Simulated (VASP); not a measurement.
# MgO in VASP: single point with PBE+D3(BJ)

Aim: the single point of MgO with PBE+D3(BJ).

All numbers are computed with VASP 6.6.1; they aren't measurements. Logs are shortened: lines on timing, memory, paths and dates and some standing lists are left out, and cuts for length are marked.

**1. The cell of the first run**

The cell holds a slab with vacuum, 8 atoms: a = 2.976 Å, b = 2.976 Å, c = 27.095 Å, α = 90.00°, β = 90.00°, γ = 90.00°.

**2. Single point, PBE+D3(BJ)**

Input file INCAR:

```
PREC = Accurate
ENCUT = 520
EDIFF = 1E-6
ISMEAR = 0
SIGMA = 0.05
LREAL = False
LASPH = True
NELM = 120
ALGO = Normal
ISIF = 2
LWAVE = False
LCHARG = True
LDIPOL = True
IDIPOL = 3
DIPOL = 0.5 0.5 0.338
GGA = PE
IVDW = 12
LELF = True
LVHAR = True
LVACPOTAV = True
NBANDS = 26
GGA_COMPAT = False
NELMDL = -8
```

Input file KPOINTS:

```
Automatic mesh
0
Gamma
  12 12 1
```

Input file POSCAR:

```
MgO
1.0
    2.9757699373      0.0000000000      0.0000000000
    0.0000000000      2.9757699373      0.0000000000
    0.0000000000      0.0000000000     27.0953138097
Mg O
4 4
Direct
    0.0000000000      0.0000000000      0.2216314277
    0.5000000000      0.5000000000      0.2988059732
    1.0000000000      1.0000000000      0.3767210344
    0.5000000000      0.5000000000      0.4544941067
    0.5000000000      0.5000000000      0.2197461300
    0.0000000000      1.0000000000      0.2990307278
    0.5000000000      0.5000000000      0.3766722076
    0.0000000000      1.0000000000      0.4542813511
```

Potentials or basis: VASP PAW PBE potentials, release 64 (Mg, O).

Run with:

```bash
$ cat potpaw_PBE.64/Mg/POTCAR potpaw_PBE.64/O/POTCAR > POTCAR
$ mpirun -np 1 vasp_std > vasp.out
```

OUTCAR:

```text
PREC = Accurate
   ENCUT = 520
   EDIFF = 1E-6
   ISMEAR = 0
   LREAL = False
   LASPH = True
   NELM = 120
   ISIF = 2
   GGA = PE
   IVDW = 12
   NELMDL = -8
 IVDW          = 12

 ion  position               nearest neighbor table
   1  0.000  0.000  0.222-   6 2.10   5 2.10   5 2.10   5 2.10   5 2.10   2 2.97   2 2.97   2 2.97
                             2 2.97
   2  0.500  0.500  0.299-   6 2.10   6 2.10   6 2.10   6 2.10   7 2.11   5 2.14   1 2.97   1 2.97
                             1 2.97   1 2.97   3 2.98   3 2.98   3 2.98   3 2.98
   3  0.000  0.000  0.377-   8 2.10   7 2.10   7 2.10   7 2.10   7 2.10   6 2.11   4 2.98   4 2.98
                             4 2.98   4 2.98   2 2.98   2 2.98   2 2.98   2 2.98
   4  0.500  0.500  0.454-   8 2.10   8 2.10   8 2.10   8 2.10   7 2.11   3 2.98   3 2.98   3 2.98
                             3 2.98
   5  0.500  0.500  0.220-   1 2.10   1 2.10   1 2.10   1 2.10   2 2.14
   6  0.000  0.000  0.299-   1 2.10   2 2.10   2 2.10   2 2.10   2 2.10   3 2.11
   7  0.500  0.500  0.377-   3 2.10   3 2.10   3 2.10   3 2.10   4 2.11   2 2.11
   8  0.000  0.000  0.454-   3 2.10   4 2.10   4 2.10   4 2.10   4 2.10

  LATTYP: Found a simple tetragonal cell.
 ALAT       =     2.9757699373
 C/A-ratio  =     9.1053120304

  Lattice vectors:

 A1 = (   2.9757699373,   0.0000000000,   0.0000000000)
 A2 = (   0.0000000000,   2.9757699373,   0.0000000000)
 A3 = (   0.0000000000,   0.0000000000,  27.0953138097)

Analysis of symmetry for initial positions (statically):
=====================================================================
 Subroutine PRICEL returns:
 Original cell was already a primitive cell.

 Routine SETGRP: Setting up the symmetry group for a
 simple tetragonal supercell.

 Subroutine GETGRP returns: Found  8 space group operations
 (whereof  8 operations were pure point group operations)
 out of a pool of 16 trial point group operations.

The static configuration has the point symmetry C_4v.

Analysis of symmetry for dynamics (positions and initial velocities):
=====================================================================
 Subroutine PRICEL returns:
 Original cell was already a primitive cell.

 Routine SETGRP: Setting up the symmetry group for a
 simple tetragonal supercell.

 Subroutine GETGRP returns: Found  8 space group operations
 (whereof  8 operations were pure point group operations)
 out of a pool of 16 trial point group operations.

The dynamic configuration has the point symmetry C_4v.

 Subroutine INISYM returns: Found  8 space group operations
 (whereof  8 operations are pure point group operations),
 and found     1 'primitive' translations

----------------------------------------------------------------------------------------

                                     Primitive cell

[... 119 lines left out ...]
   IALGO  =     38    algorithm
   IMIX   =      4    mixing-type and parameters
     AMIX     =   0.40;   BMIX     =  1.00
     AMIX_MAG =   1.60;   BMIX_MAG =  1.00
  volume/ion in A,a.u.               =      29.99       202.39
  Fermi-wavevector in a.u.,A,eV,Ry     =   0.836425  1.580615  9.518736  0.699607
  Thomas-Fermi vector in A             =   1.950148
   LORBIT       =      0    0 simple, 1 ext, 2 COOP (PROOUT), +10 PAW based schemes
   GGA     = PE    functional components
   LHFCALC =     F    Hartree Fock is set to
   AEXX    =    0.0000 exact exchange contribution
   IVDW    =    12    specifies the selected vdW correction
   LEPSILON=     F    determine dielectric tensor
   LRPA    =     F    only Hartree local field effects (RPA)
 non-spin polarized calculation
 Gauss-broadening in eV      SIGMA  =   0.05
  energy-cutoff  :      520.00
  volume of cell :      239.93
 maximum number of plane-waves:      6525
 NGX is ok and might be reduce to    24
   NGX = 11   NGY = 11   NGZ =101

 number of electron      31.9999984 magnetization

 dipolmoment           0.000000      0.000000     -0.027179 electrons x Angstroem

 Free energy of the ion-electron system (eV)
  ---------------------------------------------------
  ext. energy  EPLUGINS =         0.00000000
  ---------------------------------------------------
  free energy    TOTEN  =       -46.66854364 eV

  energy without entropy =      -46.66854364  energy(sigma->0) =      -46.66854364

 E-fermi :  -2.1754     XC(G=0):  -4.0352

 val. band max:       -2.4410371839   @ k =   0.0000   0.0000   0.0000
 cond. band min:       0.8443434854   @ k =   0.0000   0.0000   0.0000
 fundamental gap:      3.2853806692
 Fermi energy:        -2.1753736753

 k-point     1 :       0.0000    0.0000    0.0000
  band No.  band energies     occupation
      1     -19.4795      2.00000
      2     -18.9542      2.00000
      3     -18.3860      2.00000
      4     -18.1126      2.00000
      5      -6.1277      2.00000
      6      -5.1443      2.00000
[... 685 lines left out ...]
     25       8.0237      0.00000
     26       8.1236      0.00000

 [... further k-points ...]

------------------------ aborting loop because EDIFF is reached ----------------------------------------

 Edisp (eV)   -1.75723

 E8    (eV) :    -0.7127

  FORCE on cell =-STRESS in cart. coord.  units (eV):
  Direction    XX          YY          ZZ          XY          YZ          ZX
  --------------------------------------------------------------------------------------
  -------------------------------------------------------------------------------------
  Total      -3.65605    -3.65605     0.05241     0.00000     0.00000     0.00000
  in kB     -24.41346   -24.41346     0.34995     0.00000     0.00000     0.00000
  external pressure =      -16.16 kB  Pullay stress =        0.00 kB

 VOLUME and BASIS-vectors are now :
 -----------------------------------------------------------------------------
  energy-cutoff  :      520.00
  volume of cell :      239.93
      direct lattice vectors                 reciprocal lattice vectors
     2.975769937  0.000000000  0.000000000     0.336047484  0.000000000  0.000000000
     0.000000000  2.975769937  0.000000000     0.000000000  0.336047484  0.000000000
     0.000000000  0.000000000 27.095313810     0.000000000  0.000000000  0.036906751

 POSITION                                       TOTAL-FORCE (eV/Angst)
 -----------------------------------------------------------------------------------
      0.00000      0.00000      6.00517        -0.000000      0.000000      0.023562
      1.48788      1.48788      8.09624        -0.000000     -0.000000     -0.011976
      0.00000      0.00000     10.20737        -0.000000      0.000000     -0.087917
      1.48788      1.48788     12.31466        -0.000000      0.000000     -0.502825
      1.48788      1.48788      5.95409         0.000000     -0.000000     -0.002745
      0.00000      0.00000      8.10233        -0.000000     -0.000000     -0.005732
      1.48788      1.48788     10.20605        -0.000000     -0.000000     -0.012286
      0.00000      0.00000     12.30890        -0.000000     -0.000000      0.599919
 -----------------------------------------------------------------------------------
    total drift:                                0.000000     -0.000000     -0.000222

  FREE ENERGIE OF THE ION-ELECTRON SYSTEM (eV)
  ---------------------------------------------------
  free  energy   TOTEN  =       -48.4257778729 eV

  energy  without entropy=      -48.4257778729  energy(sigma->0) =      -48.42577787

 vacuum level on the upper side and lower side of the slab         2.279         2.835
```

stdout:

```text
POSCAR found type information on POSCAR MgO
 POSCAR found :  2 types and       8 ions
 scaLAPACK will be used
 LDA part: xc-table for (Slater+PW92), standard interpolation
 POSCAR, INCAR and KPOINTS ok, starting setup
 FFT: planning ... GRIDC
 FFT: planning ... GRID_SOFT
 FFT: planning ... GRID
 WAVECAR not read
 entering main loop
 -----------------------------------------------------------------------------
|                                                                             |
|           W    W    AA    RRRRR   N    N  II  N    N   GGGG   !!!           |
|           W    W   A  A   R    R  NN   N  II  NN   N  G    G  !!!           |
|           W    W  A    A  R    R  N N  N  II  N N  N  G       !!!           |
|           W WW W  AAAAAA  RRRRR   N  N N  II  N  N N  G  GGG   !            |
|           WW  WW  A    A  R   R   N   NN  II  N   NN  G    G                |
|           W    W  A    A  R    R  N    N  II  N    N   GGGG   !!!           |
|                                                                             |
|     Did not find any points to average over, which means that no vacuum     |
|     field-free region was found. Please increase the size of  your cell     |
|     in the dimension of the dipole correction to obtain accurate            |
|     workfunction values.                                                    |
|                                                                             |
 -----------------------------------------------------------------------------
```

Run time: 5.7 min. Hardware: 1 thread of Intel Xeon 8481C, shared host; peak memory 0.43 GiB.

Results:

```yaml
Free_energy: -48.4258 eV
Largest_force: 0.600 eV/Å
Band_gap_on_the_k_mesh: 3.29 eV
Dispersion_energy_per_atom: -0.220 eV
```

Forces on the atoms (eV/Å):
```
Mg   0.000  0.000  0.024
Mg   0.000  0.000 -0.012
Mg   0.000  0.000 -0.088
Mg   0.000  0.000 -0.503
O    0.000  0.000 -0.003
O    0.000  0.000 -0.006
O    0.000  0.000 -0.012
O    0.000  0.000  0.600
```

Levels at points of the mesh, in eV from the valence-band top:
```tsv
k point	band 14	band 15	band 16	band 17	band 18	band 19
(0.00, 0.00, 0.00)	-0.27	0.00	0.00	3.29	3.83	4.87
(0.50, 0.00, 0.00)	-0.59	-0.49	-0.19	6.37	6.94	7.51
(0.50, 0.50, 0.00)	-1.55	-0.80	-0.50	8.24	8.63	9.53
```
